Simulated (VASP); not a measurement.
Here is a VASP 6.6.1 calculation.

File INCAR:

```
PREC = Accurate
ENCUT = 600
EDIFF = 1E-6
ISMEAR = -1
SIGMA = 0.1
LREAL = F
LASPH = T
NELM = 120
ALGO = Normal
ISIF = 2
LWAVE = F
LCHARG = F
NBANDS = 10
GGA_COMPAT = F
```

KPOINTS

```
regular mesh
0
Gamma
  17 17 17
```

The input POSCAR:

```
Os
1.0
    2.5090198908      0.0000000000      0.0000000000
    0.0000000000      2.5090198908      0.0000000000
    0.0000000000      0.0000000000      2.5090198908
Os
1
Direct
    0.0000000000      0.0000000000      0.0000000000
```

Potentials or basis: VASP PAW LDA potentials, release 64 (Os).

Launch:

```sh
$ cat potpaw_LDA.64/Os/POTCAR > POTCAR
$ mpirun -np 1 vasp_std > vasp.out
```

Q: Predict the pressure.

A: 3.4 GPa.

Q: What does it give for the band gap on the k mesh?

A: Zero (bands 4 and 5 overlap by 6.15 eV).

Caveat: the cell stands under pressure; spin-orbit coupling is left out, which moves the levels of the heavy elements.

The LDA single point behind this took 34 s of wall time on one MPI rank of Intel Xeon 8481C. The host was shared with other jobs, which can slow a run.
